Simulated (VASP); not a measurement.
Here is a VASP 6.6.1 calculation.

The input INCAR:

```
PREC     = Accurate       # precision mode
ENCUT    = 500            # plane-wave cutoff, eV
EDIFF    = 1E-7           # SCF threshold, eV
ISMEAR   = -1             # smearing method
SIGMA    = 0.02           # smearing width, eV
LREAL    = F              # projectors in reciprocal space
LASPH    = T              # aspherical terms in the spheres
NELM     = 120            # most SCF steps
ALGO     = Normal         # electronic algorithm
ISIF     = 3              # what is computed and relaxed
LWAVE    = F              # write WAVECAR
LCHARG   = F              # write CHGCAR
GGA      = PS             # functional
IBRION   = 2              # ionic algorithm
NSW      = 80             # ionic steps
EDIFFG   = -0.005         # ionic threshold
GGA_COMPAT= F            
NELMIN   = 4
```

KPOINTS

```
Automatic mesh
0
Gamma
  4 4 4
```

The input POSCAR:

```
Cs2SnI6
1.0
    0.0000000000      6.0210863479      6.0210863479
    6.0210863479      0.0000000000      6.0210863479
    6.0210863479      6.0210863479      0.0000000000
Cs Sn I
2 1 6
Direct
    0.2500000000      0.2500000000      0.2500000000
    0.7500000000      0.7500000000      0.7500000000
    0.0000000000      0.0000000000      0.0000000000
    0.2416515122      0.7583484878      0.7583484878
    0.2416515122      0.7583484878      0.2416515122
    0.7583484878      0.2416515122      0.7583484878
    0.7583484878      0.2416515122      0.2416515122
    0.7583484878      0.7583484878      0.2416515122
    0.2416515122      0.2416515122      0.7583484878
```

Potentials or basis: VASP PAW PBE potentials, release 64 (Cs_sv, Sn_d, I).

Command:

```bash
$ cat potpaw_PBE.64/Cs_sv/POTCAR potpaw_PBE.64/Sn_d/POTCAR potpaw_PBE.64/I/POTCAR > POTCAR
$ mpirun -np 1 vasp_std > vasp.out
```

(1) Predict the space group after relaxing (to 0.1 Å).

(2) What does it give for the relaxed cell?

(3) Predict the relaxed volume.

Answers

(1) Fm-3m (No. 225).

(2) a = 8.171 Å, b = 8.171 Å, c = 8.171 Å, α = 60.00°, β = 60.00°, γ = 60.00°.

(3) 42.87 Å³/atom.

Caveat: the PAW data sets were made with another functional, which shifts forces and pressure a little.

Run time: the PBEsol cell relaxation behind this (9 atoms in its input) took 54 min on one MPI rank of virtual AMD Turin. The host was shared with other jobs, which can slow a run.
